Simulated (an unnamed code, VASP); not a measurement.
**Mg2C in VASP and in the unnamed code**

```xyz
3
Lattice="0.0000 2.7109 2.7109 2.7109 0.0000 2.7109 2.7109 2.7109 0.0000" Properties=species:S:1:pos:R:3 pbc="T T T"
C     0.0000    0.0000    0.0000
Mg    1.3555    1.3555    1.3555
Mg    4.0664    4.0664    4.0664
```

Alike in both runs: task single point; functional PBE; k mesh 6 × 6 × 6; occupations methfessel-paxton of order 1, width 0.5 eV; no spin polarisation.

|  | VASP | unnamed code |
| --- | --- | --- |
| version | VASP 6.6.1 | unnamed code |
| potentials or method | VASP PAW PBE potentials, release 64 (C, Mg_sv) | plane waves |
| plane-wave cutoff (eV) | 840 | 420 |
| valence electrons in the cell | 24 | 24 |

```tsv
	VASP	unnamed code	unnamed code less VASP
pressure (GPa)	1.7	1.9	+0.24
```

Cost of the runs:

|  | VASP | unnamed code |
| --- | --- | --- |
| wall time | not given | 0.58 s |
| run on | 1 core | 4 threads |
| processor | AMD EPYC 7R13 (Zen 3) | Arm Neoverse N1 |
| launch command | `mpirun -np 1 vasp_std > vasp.out` | `dft run input.yaml --threads 4 --pin off --max-ram 3686MiB --backend cpu --events-out ev --progress --plain --runs-dir out` |

Each time is that of a single run on a host shared with other jobs, which can slow it. A run may also have computed things that aren't shown. The unnamed code was a development build.
